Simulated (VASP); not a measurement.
# HfO2 (Fm-3m) in VASP: further runs, part 2 of 3

VASP 6.6.1. Earlier steps stand in the parts before.

## Step 3: Single point, PBE-based screened hybrid with 15 % exact exchange

POSCAR

```
HfO2
1.0
    0.0000000000      2.5291823190      2.5291823190
    2.5291823190      0.0000000000      2.5291823190
    2.5291823190      2.5291823190      0.0000000000
Hf O
1 2
Direct
    0.0000000000      0.0000000000      0.0000000000
    0.2500000000      0.2500000000      0.2500000000
    0.7500000000      0.7500000000      0.7500000000
```

INCAR.step1

```
ALGO = Normal
EDIFF = 1E-5
ENCUT = 520
GGA = PE
ISIF = 2
ISMEAR = 0
LASPH = T
LCHARG = F
LREAL = F
LWAVE = T
NBANDS = 18
NELM = 100
PREC = Accurate
SIGMA = 0.01
```

INCAR.step2

```
AEXX = 0.15
ALGO = Normal
EDIFF = 1E-6
ENCUT = 520
GGA = PE
HFSCREEN = 0.1
ISIF = 2
ISMEAR = 0
ISTART = 1
LASPH = T
LCHARG = F
LHFCALC = T
LREAL = F
LWAVE = F
NBANDS = 18
NELM = 100
PREC = Accurate
PRECFOCK = Normal
SIGMA = 0.01
```

KPOINTS

```
k-points
0
Gamma
  4 4 4
```

Potentials or basis: VASP PAW PBE potentials, release 64 (Hf_pv, O).

Command:

```sh
$ cat potpaw_PBE.64/Hf_pv/POTCAR potpaw_PBE.64/O/POTCAR > POTCAR
$ cp INCAR.step1 INCAR
$ mpirun -np 1 vasp_std > vasp.out
$ cp INCAR.step2 INCAR
$ mpirun -np 1 vasp_std > vasp.out
```

OUTCAR:

```text
AEXX = 0.15
   EDIFF = 1E-6
   ENCUT = 520
   GGA = PE
   HFSCREEN = 0.1
   ISIF = 2
   ISMEAR = 0
   ISTART = 1
   LASPH = T
   LHFCALC = T
   LREAL = F
   NELM = 100
   PREC = Accurate
   PRECFOCK = Normal

 ion  position               nearest neighbor table
   1  0.000  0.000  0.000-   3 2.19   3 2.19   3 2.19   2 2.19   2 2.19   2 2.19   3 2.19   2 2.19

   2  0.250  0.250  0.250-   1 2.19   1 2.19   1 2.19   1 2.19
   3  0.750  0.750  0.750-   1 2.19   1 2.19   1 2.19   1 2.19

  LATTYP: Found a face centered cubic cell.
 ALAT       =     5.0583646380

  Lattice vectors:

 A1 = (   0.0000000000,   2.5291823190,   2.5291823190)
 A2 = (   2.5291823190,   0.0000000000,   2.5291823190)
 A3 = (   2.5291823190,   2.5291823190,   0.0000000000)

Analysis of symmetry for initial positions (statically):
=====================================================================
 Subroutine PRICEL returns:
 Original cell was already a primitive cell.

 Routine SETGRP: Setting up the symmetry group for a
 face centered cubic supercell.

 Subroutine GETGRP returns: Found 48 space group operations
 (whereof 48 operations were pure point group operations)
 out of a pool of 48 trial point group operations.

The static configuration has the point symmetry O_h .

Analysis of symmetry for dynamics (positions and initial velocities):
=====================================================================
 Subroutine PRICEL returns:
 Original cell was already a primitive cell.

 Routine SETGRP: Setting up the symmetry group for a
 face centered cubic supercell.

 Subroutine GETGRP returns: Found 48 space group operations
 (whereof 48 operations were pure point group operations)
 out of a pool of 48 trial point group operations.

The dynamic configuration has the point symmetry O_h .

 Subroutine INISYM returns: Found 48 space group operations
[... 107 lines left out ...]
   GGA     = PE    functional components
   LHFCALC =     T    Hartree Fock is set to
   PRECFOCK=normal    Normal, Fast or Accurate (Low or Medium for compatibility)
   ENCUT4O =  -1.0   cutoff for four orbital integrals eV
   NKREDX  =     1    reduce k-point grid by
   NKREDY  =     1    reduce k-point grid by
   NKREDZ  =     1    reduce k-point grid by
   AEXX    =    0.1500 exact exchange contribution
   HFSCREEN=    0.1000 screening length (either q_TF or 0.3 A-1)
   HFSCREENC=   0.1000 screening length for correlation (either q_TF or 0.3 A-1)
   ENCUTFOCK=  -1.0 apply spherical cutoff to Coloumb kernel
   IVDW    =     0    specifies the selected vdW correction
   LEPSILON=     F    determine dielectric tensor
   LRPA    =     F    only Hartree local field effects (RPA)
 non-spin polarized calculation
 Gauss-broadening in eV      SIGMA  =   0.01
  energy-cutoff  :      520.00
  volume of cell :       32.36
 maximum number of plane-waves:       893
 NGX is ok and might be reduce to    28
  NGX = 20; NGY = 20; NGZ = 20

 number of electron      21.9999992 magnetization

 Free energy of the ion-electron system (eV)
  ---------------------------------------------------
  ext. energy  EPLUGINS =         0.00000000
  ---------------------------------------------------
  free energy    TOTEN  =       -34.49286231 eV

  energy without entropy =      -34.49286231  energy(sigma->0) =      -34.49286231

 E-fermi :   3.7230     XC(G=0): -10.4695

 val. band max:        3.6008833596   @ k =   0.5000   0.5000   0.0000
 cond. band min:       8.5650159372   @ k =   0.5000   0.5000   0.0000
 fundamental gap:      4.9641325776
 Fermi energy:         3.7229801673

 k-point     1 :       0.0000    0.0000    0.0000
  band No.  band energies     occupation
      1     -26.9950      2.00000
      2     -26.9950      2.00000
      3     -26.9950      2.00000
      4     -16.2292      2.00000
      5     -13.0557      2.00000
      6      -2.0705      2.00000
[... 145 lines left out ...]
      5     -14.1572      2.00000
      6      -2.0060      2.00000
[... 10 lines left out ...]
     17      17.8279      0.00000
     18      18.6317      0.00000

------------------------ aborting loop because EDIFF is reached ----------------------------------------

  FORCE on cell =-STRESS in cart. coord.  units (eV):
  Direction    XX          YY          ZZ          XY          YZ          ZX
  --------------------------------------------------------------------------------------
  -------------------------------------------------------------------------------------
  Total       -0.5314451     -0.5314451     -0.5314451     -0.0000000     -0.0000000      0.0000000
  in kB      -26.3147077    -26.3147077    -26.3147077     -0.0000000     -0.0000000      0.0000000
  external PRESSURE =     -26.3147077 kB  Pullay stress =       0.0000000 kB

 VOLUME and BASIS-vectors are now :
 -----------------------------------------------------------------------------
  energy-cutoff  :      520.00
  volume of cell :       32.36
      direct lattice vectors                 reciprocal lattice vectors
     0.000000000  2.529182319  2.529182319    -0.197692351  0.197692351  0.197692351
     2.529182319  0.000000000  2.529182319     0.197692351 -0.197692351  0.197692351
     2.529182319  2.529182319  0.000000000     0.197692351  0.197692351 -0.197692351

 POSITION                                       TOTAL-FORCE (eV/Angst)
 -----------------------------------------------------------------------------------
      0.00000      0.00000      0.00000        -0.000000      0.000000     -0.000000
      1.26459      1.26459      1.26459        -0.000000     -0.000000     -0.000000
      3.79377      3.79377      3.79377         0.000000      0.000000      0.000000
 -----------------------------------------------------------------------------------
    total drift:                               -0.000000     -0.000000     -0.000000

  FREE ENERGIE OF THE ION-ELECTRON SYSTEM (eV)
  ---------------------------------------------------
  free  energy   TOTEN  =       -34.4928623083 eV

  energy  without entropy=      -34.4928623083  energy(sigma->0) =      -34.49286231
```

OSZICAR.step1:

```text
N       E                     dE             d eps       ncg     rms          rms(c)
DAV:   1     0.908554864690E+02    0.90855E+02   -0.12566E+04   288   0.121E+03
DAV:   2    -0.323535105075E+02   -0.12321E+03   -0.11989E+03   380   0.290E+02
DAV:   3    -0.359892799306E+02   -0.36358E+01   -0.36222E+01   340   0.443E+01
DAV:   4    -0.360101872625E+02   -0.20907E-01   -0.20904E-01   340   0.369E+00
DAV:   5    -0.360103589886E+02   -0.17173E-03   -0.17172E-03   314   0.304E-01    0.486E+01
DAV:   6    -0.303737808594E+02    0.56366E+01   -0.20212E+01   292   0.324E+01    0.423E+01
DAV:   7    -0.302811128572E+02    0.92668E-01   -0.64183E-01   324   0.667E+00    0.292E+01
DAV:   8    -0.302641507549E+02    0.16962E-01   -0.26391E-01   308   0.475E+00    0.901E+00
DAV:   9    -0.302448183330E+02    0.19332E-01   -0.57246E-02   302   0.203E+00    0.259E+00
DAV:  10    -0.302450475112E+02   -0.22918E-03   -0.30529E-03   314   0.424E-01    0.150E-01
DAV:  11    -0.302450868750E+02   -0.39364E-04   -0.16484E-04   334   0.110E-01    0.213E-01
DAV:  12    -0.302451002424E+02   -0.13367E-04   -0.38083E-05   316   0.413E-02    0.213E-02
DAV:  13    -0.302451010571E+02   -0.81470E-06   -0.13732E-06   212   0.907E-03
   1 F= -.30245101E+02 E0= -.30245101E+02  d E =-.324374E-22
```

Run time: 5.7 min. Hardware: 1 thread of Intel Xeon Platinum 8259CL at 2.50GHz (Skylake/Cascade Lake), shared host; peak memory 0.26 GiB.

What came out:

| Item | Value |
| --- | --- |
| Free energy | -34.4929 eV |
| Pressure | -2.6 GPa |
| Band gap on the k mesh | 4.96 eV |

Levels at points of the mesh, in eV from the valence-band top:
| k point | band 7 | band 8 | band 9 | band 10 | band 11 | band 12 | band 13 | band 14 | band 15 | band 16 |
| --- | --- | --- | --- | --- | --- | --- | --- | --- | --- | --- |
| (0.00, 0.00, 0.00) | -5.67 | -5.67 | -0.65 | -0.65 | -0.65 | 5.06 | 5.06 | 7.05 | 11.91 | 11.91 |
| (0.50, 0.00, 0.00) | -4.56 | -3.22 | -2.89 | -1.96 | -1.96 | 5.83 | 5.83 | 8.28 | 10.28 | 10.81 |
| (0.50, 0.50, 0.00) | -3.69 | -3.69 | -1.62 | -1.62 | 0.00 | 4.96 | 6.82 | 7.91 | 9.48 | 9.48 |

Caveat: the k points lie up to 0.54 Å⁻¹ apart; the PAW data sets were made with another functional, which shifts forces and pressure a little; spin-orbit coupling is left out, which moves the levels of the heavy elements. A k mesh can miss the band edges.

## Step 4: Single point, HSE06

POSCAR is that of step 3.

INCAR.step1

```
PREC     = Accurate       # precision mode
ENCUT    = 520            # plane-wave cutoff, eV
EDIFF    = 1E-5           # SCF threshold, eV
ISMEAR   = 1              # smearing method
SIGMA    = 0.001          # smearing width, eV
LREAL    = False          # projectors in reciprocal space
LASPH    = True           # aspherical terms in the spheres
NELM     = 60             # most SCF steps
ALGO     = Normal         # electronic algorithm
ISIF     = 2              # what is computed and relaxed
LWAVE    = True           # write WAVECAR
LCHARG   = False          # write CHGCAR
GGA      = PE             # functional
NBANDS   = 18             # bands
```

INCAR.step2

```
PREC     = Accurate       # precision mode
ENCUT    = 520            # plane-wave cutoff, eV
EDIFF    = 1E-6           # SCF threshold, eV
ISMEAR   = 1              # smearing method
SIGMA    = 0.001          # smearing width, eV
LREAL    = False          # projectors in reciprocal space
LASPH    = True           # aspherical terms in the spheres
NELM     = 60             # most SCF steps
ALGO     = Normal         # electronic algorithm
ISIF     = 2              # what is computed and relaxed
LWAVE    = False          # write WAVECAR
LCHARG   = False          # write CHGCAR
GGA      = PE             # functional
LHFCALC  = True           # exact exchange
HFSCREEN = 0.2079         # screening, 1/A
PRECFOCK = Normal       
ISTART   = 1            
NBANDS   = 18             # bands
```

KPOINTS

```
Automatic mesh
0
Gamma
  4 4 4
```

Potentials or basis: VASP PAW PBE potentials, release 64 (Hf_pv, O).

Command:

```sh
$ cat potpaw_PBE.64/Hf_pv/POTCAR potpaw_PBE.64/O/POTCAR > POTCAR
$ cp INCAR.step1 INCAR
$ mpirun -np 1 vasp_std > vasp.out
$ cp INCAR.step2 INCAR
$ mpirun -np 1 vasp_std > vasp.out
```

OUTCAR:

```text
PREC = Accurate
   ENCUT = 520
   EDIFF = 1E-6
   ISMEAR = 1
   LREAL = False
   LASPH = True
   NELM = 60
   ISIF = 2
   GGA = PE
   LHFCALC = True
   HFSCREEN = 0.2079
   PRECFOCK = Normal
   ISTART = 1

 ion  position               nearest neighbor table
   1  0.000  0.000  0.000-   3 2.19   3 2.19   3 2.19   2 2.19   2 2.19   2 2.19   3 2.19   2 2.19

   2  0.250  0.250  0.250-   1 2.19   1 2.19   1 2.19   1 2.19
   3  0.750  0.750  0.750-   1 2.19   1 2.19   1 2.19   1 2.19

  LATTYP: Found a face centered cubic cell.
[... 352 lines left out ...]

  FORCE on cell =-STRESS in cart. coord.  units (eV):
  Direction    XX          YY          ZZ          XY          YZ          ZX
  --------------------------------------------------------------------------------------
  -------------------------------------------------------------------------------------
  Total       -1.0687812     -1.0687812     -1.0687812      0.0000000     -0.0000000      0.0000000
  in kB      -52.9211167    -52.9211167    -52.9211167      0.0000000     -0.0000000      0.0000000
  external PRESSURE =     -52.9211167 kB  Pullay stress =       0.0000000 kB

 VOLUME and BASIS-vectors are now :
 -----------------------------------------------------------------------------
  energy-cutoff  :      520.00
  volume of cell :       32.36
      direct lattice vectors                 reciprocal lattice vectors
     0.000000000  2.529182319  2.529182319    -0.197692351  0.197692351  0.197692351
     2.529182319  0.000000000  2.529182319     0.197692351 -0.197692351  0.197692351
     2.529182319  2.529182319  0.000000000     0.197692351  0.197692351 -0.197692351

 POSITION                                       TOTAL-FORCE (eV/Angst)
 -----------------------------------------------------------------------------------
      0.00000      0.00000      0.00000         0.000000     -0.000000     -0.000000
      1.26459      1.26459      1.26459        -0.000000     -0.000000     -0.000000
      3.79377      3.79377      3.79377         0.000000      0.000000      0.000000
 -----------------------------------------------------------------------------------
    total drift:                               -0.000000     -0.000000     -0.000000

  FREE ENERGIE OF THE ION-ELECTRON SYSTEM (eV)
  ---------------------------------------------------
  free  energy   TOTEN  =       -36.2607188188 eV

  energy  without entropy=      -36.2607188188  energy(sigma->0) =      -36.26071882
```

OUTCAR.step1:

```text
PREC = Accurate
   ENCUT = 520
   EDIFF = 1E-5
   ISMEAR = 1
   LREAL = False
[... 376 lines left out ...]
      0.00000      0.00000      0.00000        -0.000000      0.000000      0.000000
      1.26459      1.26459      1.26459         0.000000     -0.000000      0.000000
      3.79377      3.79377      3.79377        -0.000000      0.000000     -0.000000
 -----------------------------------------------------------------------------------
    total drift:                                0.000000      0.000000      0.000000

  FREE ENERGIE OF THE ION-ELECTRON SYSTEM (eV)
  ---------------------------------------------------
  free  energy   TOTEN  =       -30.2451010571 eV

  energy  without entropy=      -30.2451010571  energy(sigma->0) =      -30.24510106
```

It took 6.5 min on 1 thread of Intel Xeon Platinum 8259CL at 2.50GHz (Skylake/Cascade Lake), shared host; peak memory 0.26 GiB.

What came out:

```
Free energy            : -36.2607 eV
Pressure               : -5.3 GPa
Band gap on the k mesh : 5.36 eV
```

Caveat: the k points lie up to 0.54 Å⁻¹ apart; the PAW data sets were made with another functional, which shifts forces and pressure a little; spin-orbit coupling is left out, which moves the levels of the heavy elements. A k mesh can miss the band edges.

## Step 5: Single point, r2SCAN

POSCAR is that of step 4.

INCAR.step1

```
SYSTEM = HfO2
PREC = Accurate
ENCUT = 660
ISMEAR = 0
SIGMA = 0.01
LREAL = .FALSE.
LASPH = .TRUE.
NELM = 120
NBANDS = 18
GGA = PE
ALGO = Normal
EDIFF = 1E-5
LWAVE = .TRUE.
LCHARG = .FALSE.
GGA_COMPAT = .FALSE.
```

INCAR.step2

```
SYSTEM = HfO2
PREC = Accurate
ENCUT = 660
EDIFF = 1E-6
ISMEAR = 0
SIGMA = 0.01
LREAL = .FALSE.
LASPH = .TRUE.
NELM = 120
ALGO = Normal
ISIF = 2
LWAVE = .FALSE.
LCHARG = .FALSE.
METAGGA = R2SCAN
LMIXTAU = .TRUE.
NBANDS = 18
ISTART = 1
GGA_COMPAT = .FALSE.
```

KPOINTS

```
regular mesh
0
G
  6 6 6
  0 0 0
```

Command:

```sh
$ cat potpaw_PBE.64/Hf_pv/POTCAR potpaw_PBE.64/O/POTCAR > POTCAR
$ cp INCAR.step1 INCAR
$ mpirun -np 1 vasp_std > vasp.out
$ cp INCAR.step2 INCAR
$ mpirun -np 1 vasp_std > vasp.out
```

It took 85 s on 1 thread of Intel Xeon 8481C, shared host; peak memory 0.17 GiB.

It converged, with:

```yaml
Free_energy: -68.5601 eV
Pressure: -4.3 GPa
Band_gap_on_the_k_mesh: 4.32 eV
```

Levels at points of the mesh, in eV from the valence-band top:
```tsv
k point	band 7	band 8	band 9	band 10	band 11	band 12	band 13	band 14	band 15	band 16
(0.00, 0.00, 0.00)	-5.48	-5.48	-0.64	-0.64	-0.64	4.43	4.43	6.52	11.09	11.09
(0.50, 0.00, 0.00)	-4.40	-3.08	-2.82	-1.90	-1.90	5.13	5.13	7.56	9.64	10.02
(0.50, 0.50, 0.00)	-3.59	-3.59	-1.56	-1.56	0.00	4.32	6.05	7.24	8.74	8.74
```

Caveat: the cell stands under tension; the PAW data sets were made with another functional, which shifts forces and pressure a little; spin-orbit coupling is left out, which moves the levels of the heavy elements. r2SCAN opens gaps a little over a GGA but as a rule still falls short of measured ones.

[end of part 2 of 3]
